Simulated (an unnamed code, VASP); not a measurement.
# Co: VASP beside the unnamed code

```
Co
1.0
     3.69476    0.00000    0.00000
    -1.84738    3.19976    0.00000
     0.00000    0.00000    2.27756
Co
3
Direct
  0.00000 0.00000 0.00000
  0.33333 0.66667 0.50000
  0.66667 0.33333 0.50000
```

Alike in both runs: task single point; functional LDA; k mesh 11 × 11 × 15; occupations fermi-dirac, width 0.05 eV; collinear spin.

|  | VASP | unnamed code |
| --- | --- | --- |
| version | VASP 6.6.1 | unnamed code |
| potentials or method | VASP PAW LDA potentials, release 64 (Co), cutoff 520 eV | plane waves (420 eV) with PAW, scalar-relativistic |
| valence electrons in the cell | 27 | 51 |

The unnamed code gave:

* net moment per atom (μB): 1.39
* size of the moment on the site where the two differ most (μB): 1.37

Question: What did VASP give for the same quantities?

Answer: net moment per atom (μB): 1.35; size of the moment on the site where the two differ most (μB): 1.30.

LDA's correlation is that of Perdew and Zunger in VASP and of Perdew and Wang (1992) in the unnamed code. Site moments also hang on the region over which each program counts them. VASP's potentials hold 27 valence electrons a cell and the unnamed code's 51, so a difference there can come from the potentials and not from the codes.
